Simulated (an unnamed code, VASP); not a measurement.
## CaF2: VASP beside the unnamed code

File INCAR:

```
SYSTEM = CaF2
PREC     = Accurate       ! precision mode
ENCUT    = 600            ! plane-wave cutoff, eV
EDIFF    = 1E-6           ! SCF threshold, eV
ISMEAR   = 0              ! smearing method
SIGMA    = 0.05           ! smearing width, eV
LREAL    = .FALSE.        ! projectors in reciprocal space
LASPH    = .TRUE.         ! aspherical terms in the spheres
NELM     = 120            ! most SCF steps
ALGO     = Normal         ! electronic algorithm
ISIF     = 2              ! what is computed and relaxed
LWAVE    = .FALSE.        ! write WAVECAR
LCHARG   = .TRUE.         ! write CHGCAR
GGA      = PS             ! functional
LELF     = .TRUE.         ! ELF
LVHAR    = .TRUE.       
NBANDS   = 60             ! bands
GGA_COMPAT= .FALSE.
```

Contents of KPOINTS:

```
regular mesh
0
G
  4 4 4
  0 0 0
```

POSCAR

```
CaF2
1.0
    5.4207639070      0.0000000000      0.0000000000
    0.0000000000     -5.4207639070      0.0000000000
    0.0000000000      0.0000000000     -5.4207639070
Ca F
4 8
Direct
    0.0000000000      0.0000000000      0.0000000000
    0.5000000000      0.5000000000      0.0000000000
    0.5000000000      0.0000000000      0.5000000000
    0.0000000000      0.5000000000      0.5000000000
    0.2676099563      0.2323900437      0.2500000000
    0.7500000000      0.7500000000      0.2500000000
    0.7500000000      0.2500000000      0.7500000000
    0.2500000000      0.7500000000      0.7500000000
    0.7500000000      0.7500000000      0.7500000000
    0.2500000000      0.2500000000      0.7500000000
    0.2500000000      0.7500000000      0.2500000000
    0.7500000000      0.2500000000      0.2500000000
```

Input for the unnamed code:

```yaml
crystal:
  lattice:
    - [5.420763907, 0.0, 0.0]
    - [0.0, -5.420763907, 0.0]
    - [0.0, 0.0, -5.420763907]
  atoms:
    - { symbol: Ca, position: [0.0, 0.0, 0.0] }
    - { symbol: Ca, position: [0.5, 0.5, 0.0] }
    - { symbol: Ca, position: [0.5, 0.0, 0.5] }
    - { symbol: Ca, position: [0.0, 0.5, 0.5] }
    - { symbol: F, position: [0.2676099563, 0.2323900437, 0.25] }
    - { symbol: F, position: [0.75, 0.75, 0.25] }
    - { symbol: F, position: [0.75, 0.25, 0.75] }
    - { symbol: F, position: [0.25, 0.75, 0.75] }
    - { symbol: F, position: [0.75, 0.75, 0.75] }
    - { symbol: F, position: [0.25, 0.25, 0.75] }
    - { symbol: F, position: [0.25, 0.75, 0.25] }
    - { symbol: F, position: [0.75, 0.25, 0.25] }
basis:
  ecutwfc: 420
kpoints:
  mp_grid: { grid: [4, 4, 4] }
hamiltonian:
  xc: pbesol
scf:
  occupations: { method: gaussian, width: 0.05 }
output:
  forces: true
  stress: true
  eigenvalues: true
```

Alike in both runs: task single point; functional PBEsol; k mesh 4 × 4 × 4; occupations gaussian, width 0.05 eV; no spin polarisation.

|  | VASP | unnamed code |
| --- | --- | --- |
| version | VASP 6.6.1 | unnamed code |
| potentials or method | VASP PAW PBE potentials, release 64 (Ca_sv, F), cutoff 600 eV | scalar-relativistic, plane waves, PAW |
| valence electrons in the cell | 96 | 96 |

VASP gave:

| Quantity | Value |
| --- | --- |
| gap on the k mesh at the Fermi level (eV) | 7.20 |
| least direct gap on the mesh (eV) | 7.20 |
| pressure (GPa) | 0.4 |
| traceless stress, the component that is largest in VASP (GPa) | -0.28 |
| rms of the force components (eV/Å) | 0.146 |

Which values does the unnamed code return?

gap on the k mesh at the Fermi level (eV): 7.22; least direct gap on the mesh (eV): 7.22; pressure (GPa): 0.1; traceless stress, the component that is largest in VASP (GPa): -0.26; rms of the force components (eV/Å): 0.143.

VASP's potentials were made for PBE, not for PBEsol. Atom by atom the forces differ by 0.005 eV/Å (rms over components). The functional is the same, so the differences come from potentials, cutoffs and numerics.

Run times:

|  | VASP | unnamed code |
| --- | --- | --- |
| wall time | not given | 4.9 s |
| run on | 1 core | 1 thread |
| processor | Intel Xeon 8259CL | AMD EPYC 9R45 (Zen 5) |
| launch command | `mpirun -np 1 vasp_std > vasp.out` | `dft run input.yaml --threads 1 --pin off --max-ram 2560MiB --backend cpu --events-out ev --progress --plain --runs-dir out` |

Each time is that of a single run on a host shared with other jobs, which can slow it. A run may also have computed things that aren't shown. The unnamed code was a development build.
